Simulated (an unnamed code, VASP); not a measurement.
## Two plane-wave programs on Sc6Sb2H

The input POSCAR:

```
Sc6Sb2H
1.0
    3.8127480000      6.6038690000      0.0000000000
   -3.8127480000      6.6038690000      0.0000000000
    0.0000000000      0.0000000000      3.9569760000
Sc Sb H
6 2 1
Direct
    0.2340000000      0.7660000000      0.0000000000
    0.7660000000      0.0000000000      0.0000000000
    0.0000000000      0.2340000000      0.0000000000
    0.6050000000      0.3950000000      0.5000000000
    0.3950000000      0.0000000000      0.5000000000
    0.0000000000      0.6050000000      0.5000000000
    0.3333000000      0.3334000000      0.0000000000
    0.6667000000      0.6666000000      0.0000000000
    0.0000000000      0.0000000000      0.5000000000
```

The input INCAR.step1:

```
SYSTEM = Sc6Sb2H
PREC = Accurate ; ENCUT = 520
ISMEAR = -1 ; SIGMA = 0.024
LREAL = .FALSE. ; LASPH = .TRUE.
NELM = 80 ; NBANDS = 48
ISYM = 0 ; GGA = PE
ALGO = Normal ; EDIFF = 1E-4
LWAVE = .TRUE. ; LCHARG = .FALSE.
```

File INCAR.step2:

```
SYSTEM = Sc6Sb2H
PREC = Accurate ; ENCUT = 520
EDIFF = 1E-7 ; ISMEAR = -1
SIGMA = 0.024 ; LREAL = .FALSE.
LASPH = .TRUE. ; NELM = 80
ALGO = Normal ; ISIF = 2
LWAVE = .FALSE. ; LCHARG = .TRUE.
METAGGA = R2SCAN ; LMIXTAU = .TRUE.
LELF = .TRUE. ; LVHAR = .TRUE.
NBANDS = 48 ; ISYM = 0
ISTART = 1
```

File KPOINTS:

```
Automatic mesh
0
G
  3 3 5
  0 0 0
```

Input for the unnamed code:

```yaml
crystal:
  lattice:
    - [3.812748, 6.603869, 0.0]
    - [-3.812748, 6.603869, 0.0]
    - [0.0, 0.0, 3.956976]
  atoms:
    - { symbol: Sc, position: [0.234, 0.766, 0.0] }
    - { symbol: Sc, position: [0.766, 0.0, 0.0] }
    - { symbol: Sc, position: [0.0, 0.234, 0.0] }
    - { symbol: Sb, position: [0.3333, 0.3334, 0.0] }
    - { symbol: Sb, position: [0.6667, 0.6666, 0.0] }
    - { symbol: Sc, position: [0.605, 0.395, 0.5] }
    - { symbol: Sc, position: [0.395, 0.0, 0.5] }
    - { symbol: Sc, position: [0.0, 0.605, 0.5] }
    - { symbol: H, position: [0.0, 0.0, 0.5] }
  symmetry: { detect: false }
kpoints:
  mp_grid: { grid: [3, 3, 5], shift: [0, 0, 0] }
magnetization:
  spin_polarized: false
scf:
  occupations: { method: fermi_dirac, width: 0.024 }
  lower_state_search: light
hamiltonian:
  pseudopotentials: { kind: paw }
  xc: r2scan
basis:
  ecutwfc: 500
output:
  forces: true
  stress: true
  eigenvalues: true
```

Alike in both runs: task single point; functional r2SCAN; k mesh 3 × 3 × 5; occupations fermi-dirac, width 0.024 eV; no spin polarisation.

```csv
,VASP,unnamed code
version,VASP 6.6.1,unnamed code
potentials or method,"VASP PAW PBE potentials, release 64 (Sc_sv, Sb, H)",PAW plane waves
plane-wave cutoff (eV),520,500
valence electrons in the cell,77,97
```

|  | VASP | unnamed code | unnamed code less VASP |
| --- | --- | --- | --- |
| gap on the k mesh at the Fermi level (eV) | none | none | - |
| pressure (GPa) | -1.6 | -1.9 | -0.31 |
| rms of the force components (eV/Å) | 0.266 | 0.270 | +0.0041 |

VASP's potentials were made for PBE, not for r2SCAN. A gap of «none» marks a metal or a gap that the smearing closes. The functional is the same, so the differences come from potentials, cutoffs and numerics. VASP's potentials hold 77 valence electrons a cell and the unnamed code's 97, so a difference there can come from the potentials and not from the codes.

Spin-orbit coupling is off throughout.

Run times:

- unnamed code: 34 s of wall time on 1 thread of an Intel Xeon 6975P-C (Granite Rapids), started by `dft run input.yaml --threads 1 --pin off --max-ram 2560MiB --backend cpu --events-out ev --progress --plain --runs-dir out`.

Each time is that of a single run on a shared host, so it is rough. A run may also have computed things that aren't shown. The unnamed code was a development build.
